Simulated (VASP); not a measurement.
Set up this calculation in VASP 6.6.1, as the native input.

```
Task                   : single point
Functional             : PBE
Dispersion             : D3(BJ)
Potentials or basis    : VASP PAW PBE potentials, release 64 (Ga_d, P, S)
Cutoff                 : 400 eV
k mesh                 : 9 × 9 × 1
Occupations            : gaussian, width 0.05 eV
Spin                   : collinear spin
Starting moments       : [0.0, 0.0, 2.0] μB
Dipole correction      : yes
Further INCAR settings : ALGO = Normal; EDIFF = 1e-06; NBANDS = 23; ISYM = 0; NELMDL = -8
```

The structure of GaPS lies in POSCAR:

```
GaPS
1.0
    3.8812079124      0.0000000000      0.0000000000
   -1.9406039562      3.3612246495      0.0000000000
    0.0000000000      0.0000000000     15.8968048773
Ga P S
1 1 1
Direct
    0.3333333333      0.6666666667      0.2765841885
    0.6666666667      0.3333333333      0.2516228909
    0.3333333333      0.6666666667      0.4209708946
```

These files were run (other wordings do the same):

INCAR

```
  PREC = Accurate
  ENCUT = 400
  EDIFF = 1E-6
  ISMEAR = 0
  SIGMA = 0.05
  LREAL = False
  LASPH = True
  NELM = 200
  ALGO = Normal
  ISIF = 2
  LWAVE = False
  LCHARG = True
  ISPIN = 2
  MAGMOM = 0 0 2
  LORBIT = 11
  LDIPOL = True
  IDIPOL = 3
  DIPOL = 0.5 0.5 0.316
  GGA = PE
  IVDW = 12
  LELF = True
  LVHAR = True
  LVACPOTAV = True
  NBANDS = 23
  ISYM = 0
  GGA_COMPAT = False
  NELMDL = -8
```

KPOINTS

```
regular mesh
0
Gamma
  9 9 1
```

Potentials or basis: VASP PAW PBE potentials, release 64 (Ga_d, P, S).

Command:

```console
$ cat potpaw_PBE.64/Ga_d/POTCAR potpaw_PBE.64/P/POTCAR potpaw_PBE.64/S/POTCAR > POTCAR
$ mpirun -np 1 vasp_std > vasp.out
```

Results of the run:

```json
{
 "Largest force": "0.916 eV/Å",
 "Band gap on the k mesh": "zero (filled and empty bands overlap)",
 "Net moment": "2.00 μB per cell",
 "Site moments": "Ga -0.01; P +0.34; S +0.81 μB",
 "Valence electrons inside the program's atomic spheres": "Ga 11.81; P 2.53; S 3.56",
 "Dispersion energy per atom": "-0.175 eV"
}
```

Run time: 8 min on 1 thread of Intel(R) Xeon(R) Platinum 8488C (Sapphire Rapids), on a shared host, peak memory 0.48 GiB.
